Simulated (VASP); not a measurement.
# Sn2Te3Se (P6/mmm) in VASP: further runs, part 3 of 4

VASP 6.6.1.

### Step 4. Single point, PBE

This run uses another cell than the first one, of 45.94 Å³/atom.

File INCAR:

```
ALGO     = Normal         # electronic algorithm
EDIFF    = 1E-6           # SCF threshold, eV
ENCUT    = 520            # plane-wave cutoff, eV
GGA      = PE             # functional
ISIF     = 2              # what is computed and relaxed
ISMEAR   = 0              # smearing method
LASPH    = True           # aspherical terms in the spheres
LCHARG   = True           # write CHGCAR
LELF     = True           # ELF
LREAL    = False          # projectors in reciprocal space
LVHAR    = True         
LWAVE    = False          # write WAVECAR
NBANDS   = 35             # bands
NELM     = 80             # most SCF steps
PREC     = Accurate       # precision mode
SIGMA    = 0.1            # smearing width, eV
```

File KPOINTS:

```
k-points
0
Gamma
  3 3 4
```

File POSCAR:

```
Sn2Te3Se
1.0
   10.1721035308      0.0000000000      0.0000000000
   -5.0860517654      8.8093000676      0.0000000000
    0.0000000000      0.0000000000      3.0758413356
Sn Te Se
2 3 1
Direct
    0.3333333333      0.6666666667      0.5000000000
    0.6666666667      0.3333333333      0.5000000000
    0.5000000000      0.0000000000      0.5000000000
    0.0000000000      0.5000000000      0.5000000000
    0.5000000000      0.5000000000      0.5000000000
    0.0000000000      0.0000000000      0.5000000000
```

Potentials or basis: VASP PAW PBE potentials, release 64 (Sn_d, Te, Se).

Run with:

```console
> cat potpaw_PBE.64/Sn_d/POTCAR potpaw_PBE.64/Te/POTCAR potpaw_PBE.64/Se/POTCAR > POTCAR
> mpirun -np 1 vasp_std > vasp.out
```

OUTCAR:

```text
EDIFF = 1E-6
   ENCUT = 520
   GGA = PE
   ISIF = 2
   ISMEAR = 0
   LASPH = True
   LREAL = False
   NELM = 80
   PREC = Accurate

 ion  position               nearest neighbor table
   1  0.333  0.667  0.500-   4 2.94   3 2.94   5 2.94
   2  0.667  0.333  0.500-   4 2.94   3 2.94   5 2.94
   3  0.500  0.000  0.500-   1 2.94   2 2.94
   4  0.000  0.500  0.500-   1 2.94   2 2.94
   5  0.500  0.500  0.500-   1 2.94   2 2.94
   6  0.000  0.000  0.500-

  LATTYP: Found a hexagonal cell.
 ALAT       =    10.1721035308
 C/A-ratio  =     0.3023800659

  Lattice vectors:

 A1 = (  10.1721035308,   0.0000000000,   0.0000000000)
 A2 = (  -5.0860517654,   8.8093000676,   0.0000000000)
 A3 = (   0.0000000000,   0.0000000000,   3.0758413356)

Analysis of symmetry for initial positions (statically):
=====================================================================
 Subroutine PRICEL returns:
 Original cell was already a primitive cell.

 Routine SETGRP: Setting up the symmetry group for a
 hexagonal supercell.

 Subroutine GETGRP returns: Found 24 space group operations
 (whereof 24 operations were pure point group operations)
 out of a pool of 24 trial point group operations.

The static configuration has the point symmetry D_6h.

Analysis of symmetry for dynamics (positions and initial velocities):
=====================================================================
 Subroutine PRICEL returns:
 Original cell was already a primitive cell.

 Routine SETGRP: Setting up the symmetry group for a
 hexagonal supercell.

 Subroutine GETGRP returns: Found 24 space group operations
 (whereof 24 operations were pure point group operations)
 out of a pool of 24 trial point group operations.

[... 109 lines left out ...]
   IALGO  =     38    algorithm
   IMIX   =      4    mixing-type and parameters
     AMIX     =   0.40;   BMIX     =  1.00
     AMIX_MAG =   1.60;   BMIX_MAG =  1.00
  volume/ion in A,a.u.               =      45.94       310.00
  Fermi-wavevector in a.u.,A,eV,Ry     =   0.938939  1.774337 11.994976  0.881606
  Thomas-Fermi vector in A             =   2.066201
   LORBIT       =      0    0 simple, 1 ext, 2 COOP (PROOUT), +10 PAW based schemes
   GGA     = PE    functional components
   LHFCALC =     F    Hartree Fock is set to
   AEXX    =    0.0000 exact exchange contribution
   IVDW    =     0    specifies the selected vdW correction
   LEPSILON=     F    determine dielectric tensor
   LRPA    =     F    only Hartree local field effects (RPA)
 non-spin polarized calculation
 Gauss-broadening in eV      SIGMA  =   0.10
  energy-cutoff  :      520.00
  volume of cell :      275.62
 maximum number of plane-waves:      7445
 NGX is ok and might be reduce to    80

 number of electron      52.0000009 magnetization

 Free energy of the ion-electron system (eV)
  ---------------------------------------------------
  ext. energy  EPLUGINS =         0.00000000
  ---------------------------------------------------
  free energy    TOTEN  =       -18.79030759 eV

  energy without entropy =      -18.73390088  energy(sigma->0) =      -18.76210424

 E-fermi :   1.5905     XC(G=0):  -7.2653

 val. band max:        1.5517105831   @ k =   0.3333   0.0000   0.2500
 cond. band min:       1.5958056464   @ k =   0.3333   0.0000   0.5000
 fundamental gap:      0.0440950633
 Fermi energy:         1.5904943660

 k-point     1 :       0.0000    0.0000    0.0000
  band No.  band energies     occupation
      1     -19.8766      2.00000
      2     -19.8761      2.00000
      3     -19.7633      2.00000
      4     -19.7633      2.00000
      5     -19.7624      2.00000
      6     -19.7624      2.00000
[... 331 lines left out ...]
     34       6.7413      0.00000
     35       6.8023      0.00000

------------------------ aborting loop because EDIFF is reached ----------------------------------------

  FORCE on cell =-STRESS in cart. coord.  units (eV):
  Direction    XX          YY          ZZ          XY          YZ          ZX
  --------------------------------------------------------------------------------------
  -------------------------------------------------------------------------------------
  Total        0.2116657      0.2116657     -0.4450213      0.0000000     -0.0000000      0.0000000
  in kB        1.2303962      1.2303962     -2.5868741      0.0000000     -0.0000000      0.0000000
  external PRESSURE =      -0.0420272 kB  Pullay stress =       0.0000000 kB

 VOLUME and BASIS-vectors are now :
 -----------------------------------------------------------------------------
  energy-cutoff  :      520.00
  volume of cell :      275.62
      direct lattice vectors                 reciprocal lattice vectors
    10.172103531  0.000000000  0.000000000     0.098308083  0.056758198  0.000000000
    -5.086051765  8.809300068  0.000000000     0.000000000  0.113516397  0.000000000
     0.000000000  0.000000000  3.075841336     0.000000000  0.000000000  0.325114299

 POSITION                                       TOTAL-FORCE (eV/Angst)
 -----------------------------------------------------------------------------------
     -0.00000      5.87287      1.53792         0.000000      0.000000      0.000000
      5.08605      2.93643      1.53792        -0.000000     -0.000000      0.000000
      5.08605      0.00000      1.53792         0.000000      0.000000      0.000000
     -2.54303      4.40465      1.53792         0.000000      0.000000      0.000000
      2.54303      4.40465      1.53792         0.000000      0.000000      0.000000
      0.00000      0.00000      1.53792         0.000000      0.000000      0.000000
 -----------------------------------------------------------------------------------
    total drift:                               -0.000000      0.000000     -0.000000

  FREE ENERGIE OF THE ION-ELECTRON SYSTEM (eV)
  ---------------------------------------------------
  free  energy   TOTEN  =       -18.7903075914 eV

  energy  without entropy=      -18.7339008795  energy(sigma->0) =      -18.76210424
```

OSZICAR:

```text
N       E                     dE             d eps       ncg     rms          rms(c)
DAV:   1     0.418546985581E+03    0.41855E+03   -0.22123E+04   638   0.143E+03
DAV:   2     0.409083833285E+02   -0.37764E+03   -0.36516E+03   665   0.336E+02
DAV:   3    -0.158797207681E+02   -0.56788E+02   -0.55100E+02   789   0.141E+02
DAV:   4    -0.192504758796E+02   -0.33708E+01   -0.33345E+01   734   0.338E+01
DAV:   5    -0.193572552844E+02   -0.10678E+00   -0.10673E+00   861   0.640E+00    0.105E+01
DAV:   6    -0.201790927616E+02   -0.82184E+00   -0.16351E+01   721   0.563E+00    0.971E+00
DAV:   7    -0.188493157213E+02    0.13298E+01   -0.34901E+00   713   0.184E+00    0.537E+00
DAV:   8    -0.188190993453E+02    0.30216E-01   -0.24863E-01   710   0.113E+00    0.185E+00
DAV:   9    -0.187981635394E+02    0.20936E-01   -0.63031E-02   709   0.509E-01    0.659E-01
DAV:  10    -0.187953113006E+02    0.28522E-02   -0.31131E-02   662   0.391E-01    0.718E-01
DAV:  11    -0.187909531837E+02    0.43581E-02   -0.80135E-03   683   0.184E-01    0.244E-01
DAV:  12    -0.187902537647E+02    0.69942E-03   -0.88952E-04   744   0.791E-02    0.530E-02
DAV:  13    -0.187903335870E+02   -0.79822E-04   -0.10776E-04   685   0.411E-02    0.506E-02
DAV:  14    -0.187903055712E+02    0.28016E-04   -0.22886E-05   651   0.120E-02    0.587E-03
DAV:  15    -0.187903085318E+02   -0.29606E-05   -0.39996E-06   555   0.643E-03    0.925E-03
DAV:  16    -0.187903075914E+02    0.94045E-06   -0.17122E-06   533   0.447E-03
   1 F= -.18790308E+02 E0= -.18762104E+02  d E =-.564067E-01
```

It took 3.9 min on 1 thread of Intel Xeon 8259CL, shared host; peak memory 0.43 GiB.

What came out:

| Property | Result |
| --- | --- |
| Free energy | -18.7903 eV |
| Pressure | 0.0 GPa |
| Band gap on the k mesh | zero (bands 26 and 27 overlap by 3.20 eV) |

Caveat: the k points lie up to 0.51 Å⁻¹ apart, too coarse for converged energies and pressures of a metal; spin-orbit coupling is left out, which moves the levels of the heavy elements.

### Step 5. Relaxation of cell and atoms, PBE

File INCAR:

```
SYSTEM = Sn2Te3Se
PREC = Accurate
ENCUT = 600
EDIFF = 1E-7
ISMEAR = 0
SIGMA = 0.1
LREAL = .FALSE.
LASPH = .TRUE.
NELM = 80
ALGO = Normal
ISIF = 3
LWAVE = .FALSE.
LCHARG = .FALSE.
GGA = PE
IBRION = 2
NSW = 90
EDIFFG = -0.04
```

File KPOINTS:

```
regular mesh
0
G
  3 3 4
  0 0 0
```

File POSCAR:

```
Sn2Te3Se
1.0
    6.8705404800      0.0000000000      0.0000000000
   -3.4352702400      5.9500626000      0.0000000000
    0.0000000000      0.0000000000      5.2373602500
Sn Te Se
2 3 1
Direct
    0.3333333300      0.6666666700      0.5000000000
    0.6666666700      0.3333333300      0.5000000000
    0.5000000000      0.0000000000      0.5000000000
    0.0000000000      0.5000000000      0.5000000000
    0.5000000000      0.5000000000      0.5000000000
    0.0000000000      0.0000000000      0.5000000000
```

Run with:

```console
> cat potpaw_PBE.64/Sn_d/POTCAR potpaw_PBE.64/Te/POTCAR potpaw_PBE.64/Se/POTCAR > POTCAR
> mpirun -np 1 vasp_std > vasp.out
```

Wall time 36 min (1 thread of Intel Xeon 8259CL, shared host); peak memory 0.44 GiB.

The run converged. Its results:

| Property | Result |
| --- | --- |
| Free energy | -15.7429 eV |
| Relaxed volume | 69.66 Å³/atom |
| Relaxed cell | a = 9.598 Å, b = 9.598 Å, c = 5.239 Å, α = 90.00°, β = 90.00°, γ = 120.00° |
| Space group after relaxing (to 0.1 Å) | P6/mmm (No. 191) |
| Energy gained by relaxing | 6450.7 meV/atom |
| Ionic steps | 8 |
| Pressure after relaxing | -0.1 GPa |
| Band gap on the k mesh | zero (bands 26 and 27 overlap by 0.07 eV) |

The path:
```csv
step,energy change (eV),largest force (eV/Å),pressure (GPa),volume (Å³)
1,0.0000,0.0000,81.94,214.10
2,-1.0218,0.0000,-16.05,1153.61
3,-35.8652,0.0000,-2.31,592.43
4,-36.5137,0.0000,-2.23,560.34
5,-37.9717,0.0000,3.53,366.78
6,-38.3393,0.0000,-1.51,462.68
7,-38.7019,0.0000,0.14,413.33
8,-38.7043,0.0000,-0.08,417.98
```

Final structure:
```
Sn Te Se
1.0
     9.59835    0.00000    0.00000
    -4.79918    8.31242    0.00000
     0.00000    0.00000    5.23881
Sn Te Se
2 3 1
Direct
  0.33333 0.66667 0.50000
  0.66667 0.33333 0.50000
  0.50000 0.00000 0.50000
  0.00000 0.50000 0.50000
  0.50000 0.50000 0.50000
  0.00000 0.00000 0.50000
```

Levels at points of the mesh, in eV from the Fermi level:
```tsv
k point	band 22	band 23	band 24	band 25	band 26	band 27	band 28	band 29	band 30	band 31
(0.00, 0.00, 0.00)	-0.41	-0.41	-0.24	0.06	0.06	0.09	0.87	1.82	1.82	2.88
(0.00, 0.00, 0.50)	-0.86	-0.86	-0.23	-0.19	-0.02	0.09	0.09	1.92	1.92	2.44
```

Caveat: the volume moved by over 15 % at a fixed basis, so the end points are rough; semilocal functionals underestimate gaps, and a narrow one can read as zero; spin-orbit coupling is left out, which moves the levels of the heavy elements.

### Step 6. Relaxation of cell and atoms, PBE

This run uses another cell than the first one, of 45.94 Å³/atom.

File INCAR:

```
SYSTEM = Sn2Te3Se
  PREC = Accurate
  ENCUT = 600
  EDIFF = 1E-6
  ISMEAR = 0
  SIGMA = 0.1
  LREAL = .FALSE.
  LASPH = .TRUE.
  NELM = 80
  ALGO = Normal
  ISIF = 3
  LWAVE = .FALSE.
  LCHARG = .FALSE.
  GGA = PE
  IBRION = 2
  NSW = 90
  EDIFFG = -0.04
```

File KPOINTS:

```
Automatic mesh
0
G
  3 3 6
  0 0 0
```

File POSCAR:

```
Sn2Te3Se
1.0
   10.1721035308      0.0000000000      0.0000000000
   -5.0860517654      8.8093000676      0.0000000000
    0.0000000000      0.0000000000      3.0758413356
Sn Te Se
2 3 1
Direct
    0.3333333333      0.6666666667      0.5000000000
    0.6666666667      0.3333333333      0.5000000000
    0.5000000000      0.0000000000      0.5000000000
    0.0000000000      0.5000000000      0.5000000000
    0.5000000000      0.5000000000      0.5000000000
    0.0000000000      0.0000000000      0.5000000000
```

Potentials or basis: VASP PAW PBE potentials, release 64 (Sn_d, Te, Se).

Run with:

```console
> cat potpaw_PBE.64/Sn_d/POTCAR potpaw_PBE.64/Te/POTCAR potpaw_PBE.64/Se/POTCAR > POTCAR
> mpirun -np 1 vasp_std > vasp.out
```

It took 35 min on 1 thread of Intel Xeon 8259CL, shared host; peak memory 0.6 GiB.

It converged, with:

```
Free energy                           : -19.0316 eV
Relaxed volume                        : 45.87 Å³/atom
Relaxed cell                          : a = 10.538 Å, b = 10.538 Å, c = 2.862 Å, α = 90.00°, β = 90.00°, γ = 120.00°
Space group after relaxing (to 0.1 Å) : P6/mmm (No. 191)
Energy gained by relaxing             : 76.3 meV/atom
Ionic steps                           : 10
Pressure after relaxing               : 0.0 GPa
Band gap on the k mesh                : zero (bands 26 and 27 overlap by 1.55 eV)
```

Step by step:
| step | energy change (eV) | largest force (eV/Å) | pressure (GPa) | volume (Å³) |
| --- | --- | --- | --- | --- |
| 1 | 0.0000 | 0.0000 | -0.79 | 275.62 |
| 2 | -0.4019 | 0.0000 | 0.41 | 266.29 |
| 3 | -0.4156 | 0.0000 | 0.67 | 265.04 |
| 4 | -0.4101 | 0.0000 | 1.31 | 262.51 |
| 5 | -0.4190 | 0.0000 | 0.90 | 264.07 |
| 6 | -0.4562 | 0.0000 | 0.22 | 272.82 |
| 7 | -0.4578 | 0.0000 | 0.06 | 275.14 |
| 8 | -0.4577 | 0.0000 | 0.08 | 274.91 |
| 9 | -0.4578 | 0.0000 | -0.04 | 275.56 |
| 10 | -0.4580 | 0.0000 | 0.02 | 275.23 |

Final structure:
```
Sn Te Se
1.0
    10.53814    0.00000    0.00000
    -5.26907    9.12630    0.00000
     0.00000    0.00000    2.86180
Sn Te Se
2 3 1
Direct
  0.33333 0.66667 0.50000
  0.66667 0.33333 0.50000
  0.50000 0.00000 0.50000
  0.00000 0.50000 0.50000
  0.50000 0.50000 0.50000
  0.00000 0.00000 0.50000
```

Levels at points of the mesh, in eV from the Fermi level:
```tsv
k point	band 22	band 23	band 24	band 25	band 26	band 27	band 28	band 29	band 30	band 31
(0.00, 0.00, 0.00)	-1.33	-1.33	-1.17	-0.89	-0.89	2.95	2.95	3.54	4.01	4.39
(0.00, 0.00, 0.50)	-2.62	-2.30	-2.30	-0.16	-0.16	0.11	0.55	0.55	2.14	2.53
```

Caveat: spin-orbit coupling is left out, which moves the levels of the heavy elements.

[end of part 3 of 4]

The gap in the log of VASP goes by the Fermi energy; the results here count the filled bands.